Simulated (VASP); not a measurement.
Wanted: the native input for a VASP 6.6.1 run.

- Task: single point
- Functional: PBE
- Potentials or basis: VASP PAW PBE potentials, release 64 (Sc_sv)
- Cutoff: 520 eV
- k mesh: 15 × 15 × 8
- Occupations: fermi-dirac, width 0.15 eV
- Spin: no spin polarisation
- Dipole correction: no
- Further INCAR settings: ALGO = Normal; EDIFF = 1e-06; NBANDS = 18

The structure of Sc lies in POSCAR:

```
Sc
1.0
    3.3172074414      0.0000000029      0.0000000000
   -1.6586037232      2.8727859124      0.0000000000
    0.0000000000      0.0000000000      5.2092228858
Sc
2
Direct
    0.3333333333      0.6666666667      0.2500000000
    0.6666666667      0.3333333333      0.7500000000
```

These files were run (other wordings do the same):

INCAR

```
ALGO = Normal ; EDIFF = 1E-6
ENCUT = 520 ; GGA = PE
ISIF = 2 ; ISMEAR = -1
LASPH = True ; LCHARG = False
LREAL = False ; LWAVE = False
NBANDS = 18 ; NELM = 60
PREC = Accurate ; SIGMA = 0.15
```

KPOINTS

```
k-points
0
Gamma
  15 15 8
```

Potentials or basis: VASP PAW PBE potentials, release 64 (Sc_sv).

Command:

```bash
$ cat potpaw_PBE.64/Sc_sv/POTCAR > POTCAR
$ mpirun -np 1 vasp_std > vasp.out
```

It gave:

```yaml
Pressure: 0.0 GPa
Band_gap_on_the_k_mesh: zero (bands 11 and 12 overlap by 1.43 eV)
```

Run time: 3.2 min on 1 thread of Intel Xeon 8259CL, with other jobs on the host, peak memory 0.25 GiB.
